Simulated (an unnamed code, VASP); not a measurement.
**One calculation of TiTe, two programs**

Contents of INCAR:

```
SYSTEM = TiTe
  ALGO = Normal
  EDIFF = 1E-6
  EDIFFG = -0.01
  ENCUT = 600
  GGA = RE
  IBRION = 2
  ISIF = 3
  ISMEAR = -1
  LASPH = .TRUE.
  LCHARG = .FALSE.
  LREAL = .FALSE.
  LWAVE = .FALSE.
  NELM = 100
  NSW = 60
  PREC = Accurate
  SIGMA = 0.05
```

KPOINTS

```
k-points
0
G
  8 8 8
  0 0 0
```

Contents of POSCAR:

```
TiTe
1.0
    0.0000000000      3.0500668100      3.0500668100
    3.0500668100      0.0000000000      3.0500668100
    3.0500668100      3.0500668100      0.0000000000
Ti Te
1 1
Direct
    0.5000000000      0.5000000000      0.5000000000
    0.0000000000      0.0000000000      0.0000000000
```

input.yaml

```yaml
crystal:
  lattice:
    - [0.0, 3.05006681, 3.05006681]
    - [3.05006681, 0.0, 3.05006681]
    - [3.05006681, 3.05006681, 0.0]
  atoms:
    - { symbol: Ti, position: [0.5, 0.5, 0.5] }
    - { symbol: Te, position: [0.0, 0.0, 0.0] }
hamiltonian:
  xc: revpbe
  pseudopotentials: { kind: paw }
kpoints:
  mp_grid: { grid: [8, 8, 8] }
scf:
  occupations: { method: fermi_dirac, width: 0.05 }
output:
  forces: true
  stress: true
  eigenvalues: true
relax:
  f_tol: 0.01
  max_steps: 40
  cell: { stress_tol: 0.05 }
```

Alike in both runs: task relaxation of cell and atoms; functional revPBE; k mesh 8 × 8 × 8; occupations fermi-dirac, width 0.05 eV; no spin polarisation.

|  | VASP | unnamed code |
| --- | --- | --- |
| version | VASP 6.6.1 | unnamed code |
| potentials or method | VASP PAW PBE potentials, release 64 (Ti_sv, Te) | unnamed-code PAW |
| plane-wave cutoff (eV) | 600 | 420 |
| valence electrons in the cell | 18 | 28 |

|  | VASP | unnamed code | unnamed code less VASP |
| --- | --- | --- | --- |
| gap on the k mesh at the Fermi level, each at its own relaxed structure (eV) | none | none | - |
| relaxed volume (Å³/atom) | 23.03 | 23.04 | +0.002 |
| relaxed cell length with the largest relative difference (Å) | 4.024 | 4.024 | +0.0001 |

VASP's potentials were made for PBE, not for revPBE. A gap of «none» marks a metal or a gap that the smearing closes. VASP's potentials hold 18 valence electrons a cell and the unnamed code's 28, so a difference there can come from the potentials and not from the codes.

Spin-orbit coupling is off throughout. Noted on VASP's run: the volume moved by over 15 %; too few bands were computed for a metal, which touches its energy and stress. Noted on the unnamed code's run: the volume moved by over 15 %; the plane-wave basis is chosen anew once the cell has moved, so the energies of steps on either side of that aren't comparable.

Cost of the runs:

|  | VASP | unnamed code |
| --- | --- | --- |
| wall time | not given | 6 s |
| run on | 1 core | 2 threads |
| processor | Intel Xeon Platinum 8488C (Sapphire Rapids) | AMD EPYC 7R43 (Zen 3) |
| launch command | `mpirun -np 1 vasp_std > vasp.out` | `dft run input.yaml --threads 2 --pin off --max-ram 5632MiB --backend cpu --events-out ev --progress --plain --runs-dir out` |

Each time is that of a single run on a host shared with other jobs, which can slow it. The unnamed code's time covers its whole relaxation, of 6 steps. The unnamed code was a development build. These times show the scale of the cost.
